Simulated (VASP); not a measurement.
# GaN (P6_3mc) in VASP: single point with LDA

Aim: the single point of GaN with LDA.

All numbers are computed with VASP 6.6.1; they aren't measurements. Logs are shortened: lines on timing, memory, paths and dates and some standing lists are left out, and cuts for length are marked.

## Step 1: The cell of the first run

It takes space group P6_3mc (No. 186, hexagonal). The conventional cell has a = 3.183 Å, b = 3.183 Å, c = 5.186 Å, α = 90.00°, β = 90.00°, γ = 120.00°. Ga (site symmetry 3m) has 4 N at 1.95 Å within 2.6 Å. N (site symmetry 3m) has 4 Ga at 1.95 Å within 2.6 Å.

## Step 2: Single point, LDA

File INCAR:

```
SYSTEM = GaN
PREC = Accurate
ENCUT = 600
EDIFF = 1E-6
ISMEAR = -1
SIGMA = 0.05
LREAL = .FALSE.
LASPH = .TRUE.
NELM = 120
ALGO = Normal
ISIF = 2
LWAVE = .FALSE.
LCHARG = .TRUE.
GGA = CA
LELF = .TRUE.
LVHAR = .TRUE.
NBANDS = 26
GGA_COMPAT = .FALSE.
```

File KPOINTS:

```
Automatic mesh
0
G
  9 9 5
  0 0 0
```

File POSCAR:

```
GaN
1.0
    3.1827460000      0.0000000000      0.0000000000
   -1.5913730000      2.7563390000      0.0000000000
    0.0000000000      0.0000000000      5.1856180000
Ga N
2 2
Direct
    0.6666670000      0.3333330000      0.4996910000
    0.3333330000      0.6666670000      0.9996910000
    0.3333330000      0.6666670000      0.3763100000
    0.6666670000      0.3333330000      0.8763100000
```

Potentials or basis: VASP PAW LDA potentials, release 64 (Ga_d, N).

On the command line:

```
$ cat potpaw_LDA.64/Ga_d/POTCAR potpaw_LDA.64/N/POTCAR > POTCAR
$ mpirun -np 1 vasp_std > vasp.out
```

OUTCAR:

```text
SYSTEM = GaN
   PREC = Accurate
   ENCUT = 600
   EDIFF = 1E-6
   ISMEAR = -1
   LREAL = .FALSE.
   LASPH = .TRUE.
   NELM = 120
   ISIF = 2
   GGA = CA

 ion  position               nearest neighbor table
   1  0.667  0.333  0.500-   3 1.95   3 1.95   3 1.95   4 1.95
   2  0.333  0.667  1.000-   4 1.95   4 1.95   4 1.95   3 1.95
   3  0.333  0.667  0.376-   1 1.95   1 1.95   1 1.95   2 1.95
   4  0.667  0.333  0.876-   2 1.95   2 1.95   2 1.95   1 1.95

  LATTYP: Found a hexagonal cell.
 ALAT       =     3.1827460000
 C/A-ratio  =     1.6292905560

  Lattice vectors:

 A1 = (   3.1827460000,   0.0000000000,   0.0000000000)
 A2 = (  -1.5913730000,   2.7563390000,   0.0000000000)
 A3 = (   0.0000000000,   0.0000000000,   5.1856180000)

Analysis of symmetry for initial positions (statically):
=====================================================================
 Subroutine PRICEL returns:
 Original cell was already a primitive cell.

 Routine SETGRP: Setting up the symmetry group for a
 hexagonal supercell.

 Subroutine GETGRP returns: Found 12 space group operations
 (whereof  6 operations were pure point group operations)
 out of a pool of 24 trial point group operations.

The static configuration has the point symmetry C_3v.
 The point group associated with its full space group is C_6v.

Analysis of symmetry for dynamics (positions and initial velocities):
=====================================================================
 Subroutine PRICEL returns:
 Original cell was already a primitive cell.

 Routine SETGRP: Setting up the symmetry group for a
 hexagonal supercell.

 Subroutine GETGRP returns: Found 12 space group operations
 (whereof  6 operations were pure point group operations)
 out of a pool of 24 trial point group operations.

The dynamic configuration has the point symmetry C_3v.
 The point group associated with its full space group is C_6v.

 Subroutine INISYM returns: Found 12 space group operations
 (whereof  6 operations are pure point group operations),
 and found     1 'primitive' translations

----------------------------------------------------------------------------------------

                                     Primitive cell

  volume of cell :      45.4920

  direct lattice vectors                    reciprocal lattice vectors
     3.182746000  0.000000000  0.000000000     0.314194095  0.181400038  0.000000000
    -1.591373000  2.756339000  0.000000000     0.000000000  0.362800076  0.000000000
     0.000000000  0.000000000  5.185618000     0.000000000  0.000000000  0.192841046

  length of vectors
     3.182746000  3.182746095  5.185618000     0.362800087  0.362800076  0.192841046

  position of ions in fractional coordinates (direct lattice)
     0.666667000  0.333333000  0.499691000
     0.333333000  0.666667000  0.999691000
     0.333333000  0.666667000  0.376310000
     0.666667000  0.333333000  0.876310000

  ion indices of the primitive-cell ions
   primitive index   ion index
                 1           1
                 2           2
                 3           3
                 4           4

----------------------------------------------------------------------------------------

 KPOINTS: Automatic mesh

Automatic generation of k-mesh.
 Grid dimensions read from file:
 generate k-points for:    9    9    5

 Generating k-lattice:

  Cartesian coordinates                     Fractional coordinates (reciprocal lattice)
     0.034910455  0.020155560  0.000000000     0.111111111  0.000000000  0.000000000
     0.000000000  0.040311120  0.000000000     0.000000000  0.111111111  0.000000000
     0.000000000  0.000000000  0.038568209     0.000000000  0.000000000  0.200000000

  Length of vectors
     0.040311121  0.040311120  0.038568209

  Shift w.r.t. Gamma in fractional coordinates (k-lattice)
     0.000000000  0.000000000  0.000000000

 Subroutine IBZKPT returns following result:
 ===========================================

 Found     36 irreducible k-points:

 Following reciprocal coordinates:
            Coordinates               Weight
  0.000000  0.000000  0.000000      1.000000
  0.111111  0.000000  0.000000      6.000000
  0.222222  0.000000  0.000000      6.000000
  0.333333 -0.000000  0.000000      6.000000
  0.444444  0.000000  0.000000      6.000000
  0.111111  0.111111  0.000000      6.000000
[... 16 lines left out ...]
  0.333333  0.222222  0.200000     24.000000
  0.333333  0.333333  0.200000      4.000000
 [... further k-points ...]
   k-points           NKPTS =     36   k-points in BZ     NKDIM =     36   number of bands    NBANDS=     26
   number of dos      NEDOS =    301   number of ions     NIONS =      4
   total plane-waves  NPLWV =  32928
   dimension x,y,z NGX =    28 NGY =   28 NGZ =   42
   dimension x,y,z NGXF=    56 NGYF=   56 NGZF=   84
   ions per type =               2   2
   NGX,Y,Z   is equivalent  to a cutoff of  14.63, 14.63, 13.46 a.u.
   NGXF,Y,Z  is equivalent  to a cutoff of  29.25, 29.25, 26.93 a.u.
 SYSTEM =  GaN
   PREC   = accura    normal or accurate (medium, high low for compatibility)
   ISTART =      0    job   : 0-new  1-cont  2-samecut
   ICHARG =      2    charge: 1-file 2-atom 10-const
   ISPIN  =      1    spin polarized calculation?
   LNONCOLLINEAR =      F non collinear calculations
   LSORBIT =      F    spin-orbit coupling
   LASPH  =      T    aspherical Exc in radial PAW
   ENCUT  =  600.0 eV  44.10 Ry    6.64 a.u.   6.36  6.36 10.36*2*pi/ulx,y,z
   NELM   =    120;   NELMIN=  2; NELMDL= -5     # of ELM steps
   EDIFF  = 0.1E-05   stopping-criterion for ELM
   LREAL  =      F    real-space projection
   EDIFFG = 0.1E-04   stopping-criterion for IOM
   NSW    =      0    number of steps for IOM
   IBRION =     -1    ionic relax: 0-MD 1-quasi-New 2-CG
   NFREE  =      0    steps in history (QN), initial steepest desc. (CG)
   ISIF   =      2    stress and relaxation
   ISYM   =      2    0-nonsym 1-usesym 2-fastsym
   POTIM  = 0.5000    time-step for ionic-motion
   TEBEG  =    0.0;   TEEND  =   0.0 temperature during run
   PSTRESS=    0.0 pullay stress
   NELECT =      36.0000    total number of electrons
   NUPDOWN=      -1.0000    fix difference up-down
   EMIN   =  10.00;   EMAX   =-10.00  energy-range for DOS
   EFERMI =   0.00;   METHOD = LEGACY
   ISMEAR =    -1;   SIGMA  =   0.05  broadening in eV -4-tet -1-fermi 0-gaus
   EFERMI_NEDOS =   21; number of points for ismear=-14 and -15
   IALGO  =     38    algorithm
   IMIX   =      4    mixing-type and parameters
     AMIX     =   0.40;   BMIX     =  1.00
     AMIX_MAG =   1.60;   BMIX_MAG =  1.00
  volume/ion in A,a.u.               =      11.37        76.75
  Fermi-wavevector in a.u.,A,eV,Ry     =   1.514249  2.861516 31.197478  2.292950
  Thomas-Fermi vector in A             =   2.623932
   LORBIT       =      0    0 simple, 1 ext, 2 COOP (PROOUT), +10 PAW based schemes
   GGA     = CA    functional components
   LHFCALC =     F    Hartree Fock is set to
   AEXX    =    0.0000 exact exchange contribution
   IVDW    =     0    specifies the selected vdW correction
   LEPSILON=     F    determine dielectric tensor
   LRPA    =     F    only Hartree local field effects (RPA)
 non-spin polarized calculation
  energy-cutoff  :      600.00
  volume of cell :       45.49
 maximum number of plane-waves:      1535
 NGX is ok and might be reduce to    28

 number of electron      35.9999994 magnetization

 Free energy of the ion-electron system (eV)
  ---------------------------------------------------
  ext. energy  EPLUGINS =         0.00000000
  ---------------------------------------------------
  free energy    TOTEN  =       -27.89701412 eV

  energy without entropy =      -27.89701412  energy(sigma->0) =      -27.89701412

 E-fermi :   6.0913     XC(G=0): -12.1449

 val. band max:        5.1201402626   @ k =   0.0000   0.0000   0.0000
 cond. band min:       7.0727080157   @ k =   0.0000   0.0000   0.0000
 fundamental gap:      1.9525677532
 Fermi energy:         6.0912986731

 k-point     1 :       0.0000    0.0000    0.0000
  band No.  band energies     occupation
      1     -10.7691      2.00000
      2      -9.8908      2.00000
      3      -8.4422      2.00000
      4      -8.4263      2.00000
      5      -8.4263      2.00000
      6      -8.3650      2.00000
[... 18 lines left out ...]
     25      16.6767      0.00000
     26      16.6767      0.00000

 k-point     2 :       0.1111    0.0000    0.0000
  band No.  band energies     occupation
      1     -10.6471      2.00000
      2      -9.8624      2.00000
      3      -8.4291      2.00000
      4      -8.4088      2.00000
      5      -8.3861      2.00000
      6      -8.3502      2.00000
[... 18 lines left out ...]
     25      16.2174      0.00000
     26      16.9391      0.00000

 k-point     3 :       0.2222    0.0000    0.0000
  band No.  band energies     occupation
      1     -10.3479      2.00000
      2      -9.8045      2.00000
      3      -8.3934      2.00000
      4      -8.3738      2.00000
      5      -8.3158      2.00000
      6      -8.2795      2.00000
[... 18 lines left out ...]
     25      16.4239      0.00000
     26      17.5028      0.00000

 k-point     4 :       0.3333   -0.0000    0.0000
  band No.  band energies     occupation
      1     -10.0561      2.00000
      2      -9.7611      2.00000
      3      -8.3737      2.00000
      4      -8.3544      2.00000
      5      -8.2730      2.00000
      6      -8.2119      2.00000
[... 18 lines left out ...]
     25      16.5858      0.00000
     26      18.1105      0.00000

 k-point     5 :       0.4444    0.0000    0.0000
  band No.  band energies     occupation
      1      -9.9133      2.00000
      2      -9.7434      2.00000
      3      -8.3765      2.00000
      4      -8.3522      2.00000
      5      -8.2583      2.00000
      6      -8.2121      2.00000
[... 18 lines left out ...]
     25      17.2843      0.00000
     26      18.2476      0.00000

 k-point     6 :       0.1111    0.1111    0.0000
  band No.  band energies     occupation
      1     -10.4358      2.00000
      2      -9.8199      2.00000
      3      -8.3987      2.00000
      4      -8.3863      2.00000
      5      -8.3275      2.00000
      6      -8.3226      2.00000
[... 427 lines left out ...]
 k-point    21 :       0.4444    0.1111    0.2000
  band No.  band energies     occupation
      1      -9.8441      2.00000
      2      -9.7377      2.00000
      3      -8.3780      2.00000
      4      -8.3418      2.00000
      5      -8.2721      2.00000
      6      -8.2128      2.00000
[... 18 lines left out ...]
     25      17.0032      0.00000
     26      18.3952      0.00000

 k-point    22 :       0.2222    0.2222    0.2000
  band No.  band energies     occupation
      1      -9.9039      2.00000
      2      -9.7485      2.00000
      3      -8.3779      2.00000
      4      -8.3250      2.00000
      5      -8.2640      2.00000
      6      -8.2475      2.00000
[... 18 lines left out ...]
     25      16.2297      0.00000
     26      18.5108      0.00000

 k-point    23 :       0.3333    0.2222    0.2000
  band No.  band energies     occupation
      1      -9.8112      2.00000
      2      -9.7399      2.00000
      3      -8.3921      2.00000
      4      -8.3049      2.00000
      5      -8.2556      2.00000
      6      -8.2099      2.00000
[... 18 lines left out ...]
     25      17.1419      0.00000
     26      18.3638      0.00000

 k-point    24 :       0.3333    0.3333    0.2000
  band No.  band energies     occupation
      1      -9.7586      2.00000
      2      -9.7586      2.00000
      3      -8.4040      2.00000
      4      -8.2611      2.00000
      5      -8.2611      2.00000
      6      -8.2083      2.00000
[... 18 lines left out ...]
     25      18.0144      0.00000
     26      18.2764      0.00000

 [... further k-points ...]

------------------------ aborting loop because EDIFF is reached ----------------------------------------

  FORCE on cell =-STRESS in cart. coord.  units (eV):
  Direction    XX          YY          ZZ          XY          YZ          ZX
  --------------------------------------------------------------------------------------
  -------------------------------------------------------------------------------------
  Total       -1.2929595     -1.2929596     -1.2521818      0.0000000      0.0000000     -0.0000000
  in kB      -45.5365745    -45.5365781    -44.1004306      0.0000000      0.0000000     -0.0000000
  external PRESSURE =     -45.0578611 kB  Pullay stress =       0.0000000 kB

 VOLUME and BASIS-vectors are now :
 -----------------------------------------------------------------------------
  energy-cutoff  :      600.00
  volume of cell :       45.49
      direct lattice vectors                 reciprocal lattice vectors
     3.182746000  0.000000000  0.000000000     0.314194095  0.181400038  0.000000000
    -1.591373000  2.756339000  0.000000000     0.000000000  0.362800076  0.000000000
     0.000000000  0.000000000  5.185618000     0.000000000  0.000000000  0.192841046

 POSITION                                       TOTAL-FORCE (eV/Angst)
 -----------------------------------------------------------------------------------
      1.59137      0.91878      2.59121         0.000000      0.000000      0.002394
     -0.00000      1.83756      5.18402        -0.000000     -0.000000      0.002394
     -0.00000      1.83756      1.95140         0.000000     -0.000000     -0.002394
      1.59137      0.91878      4.54421        -0.000000      0.000000     -0.002394
 -----------------------------------------------------------------------------------
    total drift:                               -0.001047      0.000604     -0.000015

  FREE ENERGIE OF THE ION-ELECTRON SYSTEM (eV)
  ---------------------------------------------------
  free  energy   TOTEN  =       -27.8970141185 eV

  energy  without entropy=      -27.8970141184  energy(sigma->0) =      -27.89701412
```

Run time: 55 s. Hardware: 1 thread of Intel Xeon 8481C, shared host; peak memory 0.18 GiB.

What came out:

```yaml
Free_energy: -27.8970 eV
Pressure: -4.5 GPa
Band_gap_on_the_k_mesh: 1.95 eV
```

Forces on the atoms (eV/Å):
```
Ga   0.000  0.000  0.002
Ga   0.000  0.000  0.002
N    0.000  0.000 -0.002
N    0.000  0.000 -0.002
```

Caveat: the cell stands under tension.
